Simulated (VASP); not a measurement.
# Al3Ru2 (I4/mmm) in VASP: a series of runs

The runs below take Al3Ru2 through single point, with r2SCAN.

Everything below comes from runs of VASP 6.6.1. Logs are shortened: lines on timing, memory, paths and dates and some standing lists are left out, and cuts for length are marked.

### 1 The cell of the first run

The structure is tetragonal, space group I4/mmm (No. 139). The conventional cell has a = 3.078 Å, b = 3.078 Å, c = 14.286 Å, α = 90.00°, β = 90.00°, γ = 90.00°. Al (site symmetry 4/mmm) has 8 Ru at 2.65 Å and 6 Al at 2.77 to 3.08 Å within 3.5 Å. Al (site symmetry 4mm) has 5 Ru at 2.51 to 2.86 Å and 9 Al at 2.70 to 3.08 Å within 3.3 Å. Ru (site symmetry 4mm) has 9 Al at 2.51 to 2.86 Å and 5 Ru at 3.02 to 3.08 Å within 3.3 Å.

### 2 Single point, r2SCAN

Input file POSCAR:

```
Al3Ru2
1.0
   -1.5389008750      1.5389008750      7.1431020300
    1.5389008750     -1.5389008750      7.1431020300
    1.5389008750      1.5389008750     -7.1431020300
Al Ru
3 2
Direct
    0.0000000000      0.0000000000      0.0000000000
    0.8061846200      0.8061846200      0.0000000000
    0.1938153800      0.1938153800      0.0000000000
    0.6058685700      0.6058685700      0.0000000000
    0.3941314300      0.3941314300      0.0000000000
```

Input file INCAR.step1:

```
  PREC = Accurate
  ENCUT = 520
  ISMEAR = 0
  SIGMA = 0.1
  LREAL = False
  LASPH = True
  NELM = 80
  NBANDS = 26
  GGA = PE
  ALGO = Normal
  EDIFF = 1E-4
  LWAVE = True
  LCHARG = False
```

Input file INCAR.step2:

```
  PREC = Accurate
  ENCUT = 520
  EDIFF = 1E-6
  ISMEAR = 0
  SIGMA = 0.1
  LREAL = False
  LASPH = True
  NELM = 80
  ALGO = Normal
  ISIF = 2
  LWAVE = False
  LCHARG = False
  METAGGA = R2SCAN
  LMIXTAU = True
  NBANDS = 26
  ISTART = 1
```

Input file KPOINTS:

```
Automatic mesh
0
Gamma
  12 12 12
```

Potentials or basis: VASP PAW PBE potentials, release 64 (Al, Ru_pv).

Launch:

```
> cat potpaw_PBE.64/Al/POTCAR potpaw_PBE.64/Ru_pv/POTCAR > POTCAR
> cp INCAR.step1 INCAR
> mpirun -np 1 vasp_std > vasp.out
> cp INCAR.step2 INCAR
> mpirun -np 1 vasp_std > vasp.out
```

OUTCAR:

```text
PREC = Accurate
   ENCUT = 520
   EDIFF = 1E-6
   ISMEAR = 0
   LREAL = False
   LASPH = True
   NELM = 80
   ISIF = 2
   METAGGA = R2SCAN
   ISTART = 1

 ion  position               nearest neighbor table
   1  0.000  0.000  0.000-   5 2.65   4 2.65   4 2.65   4 2.65   4 2.65   5 2.65   5 2.65   5 2.65
                             2 2.77   3 2.77
   2  0.806  0.806  0.000-   5 2.51   5 2.51   5 2.51   5 2.51   3 2.70   3 2.70   3 2.70   3 2.70
                             1 2.77   4 2.86
   3  0.194  0.194  0.000-   4 2.51   4 2.51   4 2.51   4 2.51   2 2.70   2 2.70   2 2.70   2 2.70
                             1 2.77   5 2.86
   4  0.606  0.606  0.000-   3 2.51   3 2.51   3 2.51   3 2.51   1 2.65   1 2.65   1 2.65   1 2.65
                             2 2.86   5 3.02
   5  0.394  0.394  0.000-   2 2.51   2 2.51   2 2.51   2 2.51   1 2.65   1 2.65   1 2.65   1 2.65
                             3 2.86   4 3.02

  LATTYP: Found a body centered tetragonal cell.
 ALAT       =     3.0778017500
 C/A-ratio  =     4.6416907977

  Lattice vectors:

 A1 = (  -1.5389008750,   1.5389008750,   7.1431020300)
 A2 = (   1.5389008750,  -1.5389008750,   7.1431020300)
 A3 = (   1.5389008750,   1.5389008750,  -7.1431020300)

Analysis of symmetry for initial positions (statically):
=====================================================================
 Subroutine PRICEL returns:
 Original cell was already a primitive cell.

 Routine SETGRP: Setting up the symmetry group for a
 body centered tetragonal supercell.

 Subroutine GETGRP returns: Found 16 space group operations
 (whereof 16 operations were pure point group operations)
 out of a pool of 16 trial point group operations.

The static configuration has the point symmetry D_4h.

Analysis of symmetry for dynamics (positions and initial velocities):
=====================================================================
 Subroutine PRICEL returns:
 Original cell was already a primitive cell.

 Routine SETGRP: Setting up the symmetry group for a
 body centered tetragonal supercell.

 Subroutine GETGRP returns: Found 16 space group operations
 (whereof 16 operations were pure point group operations)
 out of a pool of 16 trial point group operations.

The dynamic configuration has the point symmetry D_4h.

 Subroutine INISYM returns: Found 16 space group operations
 (whereof 16 operations are pure point group operations),
 and found     1 'primitive' translations

----------------------------------------------------------------------------------------

                                     Primitive cell

  volume of cell :      67.6656

  direct lattice vectors                    reciprocal lattice vectors
    -1.538900875  1.538900875  7.143102030     0.000000000  0.324907217  0.069997600
     1.538900875 -1.538900875  7.143102030     0.324907217  0.000000000  0.069997600
     1.538900875  1.538900875 -7.143102030     0.324907217  0.324907217  0.000000000

  length of vectors
     7.467284541  7.467284541  7.467284541     0.332361796  0.332361796  0.459488192

  position of ions in fractional coordinates (direct lattice)
     0.000000000  0.000000000  0.000000000
     0.806184620  0.806184620  0.000000000
     0.193815380  0.193815380  0.000000000
     0.605868570  0.605868570  0.000000000
     0.394131430  0.394131430  0.000000000

  ion indices of the primitive-cell ions
   primitive index   ion index
                 1           1
                 2           2
                 3           3
                 4           4
                 5           5

----------------------------------------------------------------------------------------

 KPOINTS: Automatic mesh

Automatic generation of k-mesh.
 Grid dimensions read from file:
 generate k-points for:   12   12   12

 Generating k-lattice:

  Cartesian coordinates                     Fractional coordinates (reciprocal lattice)
     0.000000000  0.027075601  0.005833133     0.083333333  0.000000000  0.000000000
     0.027075601  0.000000000  0.005833133     0.000000000  0.083333333  0.000000000
     0.027075601  0.027075601  0.000000000     0.000000000  0.000000000  0.083333333

  Length of vectors
     0.027696816  0.027696816  0.038290683

  Shift w.r.t. Gamma in fractional coordinates (k-lattice)
     0.000000000  0.000000000  0.000000000

 Subroutine IBZKPT returns following result:
 ===========================================

 Found    163 irreducible k-points:

 Following reciprocal coordinates:
            Coordinates               Weight
  0.000000  0.000000  0.000000      1.000000
  0.083333  0.000000 -0.000000      8.000000
  0.166667  0.000000 -0.000000      8.000000
  0.250000  0.000000  0.000000      8.000000
  0.333333  0.000000 -0.000000      8.000000
  0.416667  0.000000 -0.000000      8.000000
[... 16 lines left out ...]
  0.500000  0.166667 -0.000000     16.000000
 -0.416667  0.166667 -0.000000     16.000000
 [... further k-points ...]
   k-points           NKPTS =    163   k-points in BZ     NKDIM =    163   number of bands    NBANDS=     26
   number of dos      NEDOS =    301   number of ions     NIONS =      5
   total plane-waves  NPLWV = 175616
   dimension x,y,z NGX =    56 NGY =   56 NGZ =   56
   dimension x,y,z NGXF=   112 NGYF=  112 NGZF=  112
   ions per type =               3   2
   NGX,Y,Z   is equivalent  to a cutoff of  12.47, 12.47, 12.47 a.u.
   NGXF,Y,Z  is equivalent  to a cutoff of  24.93, 24.93, 24.93 a.u.
 SYSTEM =  unknown system
   PREC   = accura    normal or accurate (medium, high low for compatibility)
   ISTART =      1    job   : 0-new  1-cont  2-samecut
   ICHARG =      0    charge: 1-file 2-atom 10-const
   ISPIN  =      1    spin polarized calculation?
   LNONCOLLINEAR =      F non collinear calculations
   LSORBIT =      F    spin-orbit coupling
   LASPH  =      T    aspherical Exc in radial PAW
   ENCUT  =  520.0 eV  38.22 Ry    6.18 a.u.  13.88 13.88 13.88*2*pi/ulx,y,z
   NELM   =     80;   NELMIN=  2; NELMDL=  0     # of ELM steps
   EDIFF  = 0.1E-05   stopping-criterion for ELM
   LREAL  =      F    real-space projection
   EDIFFG = 0.1E-04   stopping-criterion for IOM
   NSW    =      0    number of steps for IOM
   IBRION =     -1    ionic relax: 0-MD 1-quasi-New 2-CG
   NFREE  =      0    steps in history (QN), initial steepest desc. (CG)
   ISIF   =      2    stress and relaxation
   ISYM   =      2    0-nonsym 1-usesym 2-fastsym
   POTIM  = 0.5000    time-step for ionic-motion
   TEBEG  =    0.0;   TEEND  =   0.0 temperature during run
   PSTRESS=    0.0 pullay stress
   NELECT =      37.0000    total number of electrons
   NUPDOWN=      -1.0000    fix difference up-down
   EMIN   =  10.00;   EMAX   =-10.00  energy-range for DOS
   EFERMI =   0.00;   METHOD = LEGACY
   ISMEAR =     0;   SIGMA  =   0.10  broadening in eV -4-tet -1-fermi 0-gaus
   EFERMI_NEDOS =   21; number of points for ismear=-14 and -15
   IALGO  =     38    algorithm
   IMIX   =      4    mixing-type and parameters
     AMIX     =   0.40;   BMIX     =  1.00
     AMIX_MAG =   1.60;   BMIX_MAG =  1.00
  volume/ion in A,a.u.               =      13.53        91.33
  Fermi-wavevector in a.u.,A,eV,Ry     =   1.338709  2.529792 24.383552  1.792140
  Thomas-Fermi vector in A             =   2.467158
   LORBIT       =      0    0 simple, 1 ext, 2 COOP (PROOUT), +10 PAW based schemes
   METAGGA = R2SCAN    functional components
   LHFCALC =     F    Hartree Fock is set to
   AEXX    =    0.0000 exact exchange contribution
   IVDW    =     0    specifies the selected vdW correction
   LEPSILON=     F    determine dielectric tensor
   LRPA    =     F    only Hartree local field effects (RPA)
 non-spin polarized calculation
 Gauss-broadening in eV      SIGMA  =   0.10
  energy-cutoff  :      520.00
  volume of cell :       67.67
 maximum number of plane-waves:      1846
   NGX = 27   NGY = 27   NGZ = 27

 number of electron      37.0000000 magnetization

 Free energy of the ion-electron system (eV)
  ---------------------------------------------------
  ext. energy  EPLUGINS =         0.00000000
  ---------------------------------------------------
  free energy    TOTEN  =       -74.94691883 eV

  energy without entropy =      -74.93983256  energy(sigma->0) =      -74.94337570

 E-fermi :  10.3955     XC(G=0): -13.1656

 val. band max:       10.3801386933   @ k =   0.2500   0.2500   0.0000
 cond. band min:      10.4111300292   @ k =   0.5000   0.2500   0.0833
 fundamental gap:      0.0309913359
 Fermi energy:        10.3955414706

 k-point     1 :       0.0000    0.0000    0.0000
  band No.  band energies     occupation
      1     -32.9204      2.00000
      2     -32.8590      2.00000
      3     -32.8590      2.00000
      4     -32.8503      2.00000
      5     -32.8503      2.00000
      6     -32.8177      2.00000
[... 18 lines left out ...]
     25      16.7720      0.00000
     26      16.8003      0.00000

 k-point     2 :       0.0833    0.0000   -0.0000
  band No.  band energies     occupation
      1     -32.9189      2.00000
      2     -32.8708      2.00000
      3     -32.8618      2.00000
      4     -32.8580      2.00000
      5     -32.8493      2.00000
      6     -32.8167      2.00000
[... 18 lines left out ...]
     25      17.1079      0.00000
     26      17.6039      0.00000

 k-point     3 :       0.1667    0.0000   -0.0000
  band No.  band energies     occupation
      1     -32.9150      2.00000
      2     -32.9030      2.00000
      3     -32.8933      2.00000
      4     -32.8552      2.00000
      5     -32.8464      2.00000
      6     -32.8137      2.00000
[... 572 lines left out ...]
 k-point    23 :       0.5000    0.1667   -0.0000
  band No.  band energies     occupation
      1     -33.0276      2.00000
      2     -33.0154      2.00000
      3     -32.8941      2.00000
      4     -32.8859      2.00000
      5     -32.8764      2.00000
      6     -32.7977      2.00000
[... 18 lines left out ...]
     25      16.8164      0.00000
     26      17.9027      0.00000

 k-point    24 :      -0.4167    0.1667   -0.0000
  band No.  band energies     occupation
      1     -33.0162      2.00000
      2     -33.0042      2.00000
      3     -32.8956      2.00000
      4     -32.8870      2.00000
      5     -32.8775      2.00000
      6     -32.7987      2.00000
[... 18 lines left out ...]
     25      17.0846      0.00000
     26      17.9351      0.00000

 [... further k-points ...]

------------------------ aborting loop because EDIFF is reached ----------------------------------------

  FORCE on cell =-STRESS in cart. coord.  units (eV):
  Direction    XX          YY          ZZ          XY          YZ          ZX
  --------------------------------------------------------------------------------------
  -------------------------------------------------------------------------------------
  Total       -0.1183957     -0.1183957      0.0043495      0.0000000      0.0000000      0.0000000
  in kB       -2.8033558     -2.8033558      0.1029872      0.0000000      0.0000000      0.0000000
  external PRESSURE =      -1.8345748 kB  Pullay stress =       0.0000000 kB

 VOLUME and BASIS-vectors are now :
 -----------------------------------------------------------------------------
  energy-cutoff  :      520.00
  volume of cell :       67.67
      direct lattice vectors                 reciprocal lattice vectors
    -1.538900875  1.538900875  7.143102030     0.000000000  0.324907217  0.069997600
     1.538900875 -1.538900875  7.143102030     0.324907217  0.000000000  0.069997600
     1.538900875  1.538900875 -7.143102030     0.324907217  0.324907217  0.000000000

 POSITION                                       TOTAL-FORCE (eV/Angst)
 -----------------------------------------------------------------------------------
      0.00000      0.00000      0.00000         0.000000      0.000000      0.000000
      0.00000      0.00000     11.51732        -0.000000     -0.000000     -0.078034
      0.00000      0.00000      2.76889         0.000000      0.000000      0.078034
      0.00000      0.00000      8.65556        -0.000000     -0.000000     -0.069826
      0.00000      0.00000      5.63064         0.000000      0.000000      0.069826
 -----------------------------------------------------------------------------------
    total drift:                                0.000000      0.000000     -0.000000

  FREE ENERGIE OF THE ION-ELECTRON SYSTEM (eV)
  ---------------------------------------------------
  free  energy   TOTEN  =       -74.9469188306 eV

  energy  without entropy=      -74.9398325598  energy(sigma->0) =      -74.94337570
```

Run time: 54 min. Hardware: 1 thread of Intel Xeon Platinum 8488C (Sapphire Rapids), shared host; peak memory 0.59 GiB.

Results:

```yaml
Free_energy: -74.9469 eV
Pressure: -0.2 GPa
Largest_force: 0.078 eV/Å
Band_gap_on_the_k_mesh: zero (an odd number of electrons rules out a gap without spin polarisation)
```

Forces on the atoms (eV/Å):
```
Al   0.000  0.000  0.000
Al   0.000  0.000 -0.078
Al   0.000  0.000  0.078
Ru   0.000  0.000 -0.070
Ru   0.000  0.000  0.070
```

Stress tensor (GPa, compression positive):
```
-0.28  0.00  0.00
 0.00 -0.28  0.00
 0.00  0.00  0.01
```

Levels at points of the mesh, in eV from the Fermi level:
```tsv
k point	band 16	band 17	band 18	band 19	band 20	band 21	band 22	band 23
(0.00, 0.00, 0.00)	-0.95	-0.95	-0.34	-0.20	3.63	4.98	5.79	5.79
(0.50, 0.00, 0.00)	-1.90	-1.80	-1.20	-0.45	1.46	1.79	4.34	5.29
(0.50, 0.50, 0.00)	-0.65	0.60	0.67	1.27	1.32	2.05	2.36	4.08
(0.50, 0.50, 0.50)	-0.61	-0.61	-0.32	-0.22	2.55	4.64	4.64	5.91
```

Caveat: the PAW data sets were made with another functional, which shifts forces and pressure a little.

(Part 1 of 2 ends here.)

The gap in the log of VASP goes by the Fermi energy; the results here count the filled bands.